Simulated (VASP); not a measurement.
Write the native input for VASP 6.6.1 that does the following.

| Item | Value |
| --- | --- |
| Task | single point |
| Functional | PBE |
| Potentials or basis | VASP PAW PBE potentials, release 64 (Ti_sv) |
| Cutoff | 550 eV |
| k mesh | 12 × 12 × 14 |
| Occupations | gaussian, width 0.15 eV |
| Spin | no spin polarisation |
| Dipole correction | no |
| Second try | not_converged |
| Further INCAR settings | ALGO = All; EDIFF = 1e-06; NBANDS = 25 |

The structure of Ti lies in POSCAR:

```
Ti
1.0
    4.5333000000      0.0000000000      0.0000000000
   -2.2666500000      3.9259529630      0.0000000000
    0.0000000000      0.0000000000      3.1716000000
Ti
3
Direct
    0.0000000000      0.0000000000      0.0000000000
    0.3333333333      0.6666666667      0.5000000000
    0.6666666667      0.3333333333      0.5000000000
```

This isn't the form of Ti at room conditions, which is hcp.

One way to write it, as run:

INCAR

```
  ALGO = All
  EDIFF = 1E-6
  ENCUT = 550
  GGA = PE
  GGA_COMPAT = F
  ISEARCH = 1
  ISIF = 2
  ISMEAR = 0
  KPAR = 4
  LASPH = T
  LCHARG = T
  LREAL = F
  LVHAR = T
  LWAVE = F
  NBANDS = 25
  NELM = 300
  PREC = Accurate
  SIGMA = 0.15
```

KPOINTS

```
k-points
0
Gamma
  12 12 14
```

Potentials or basis: VASP PAW PBE potentials, release 64 (Ti_sv).

Command:

```console
$ cat potpaw_PBE.64/Ti_sv/POTCAR > POTCAR
$ mpirun -np 4 vasp_std > vasp.out
```

Results of the run:

- Pressure: -8.3 GPa
- Band gap on the k mesh: zero (bands 18 and 19 overlap by 0.51 eV)

Caveat: the stress differs along the axes, from -19 to -3 GPa.

Wall time 2.4 min on 4 MPI ranks on Intel(R) Xeon(R) Platinum 8375C CPU @ 2.90GHz (Ice Lake), with other jobs on the host, peak memory 0.48 GiB a rank.
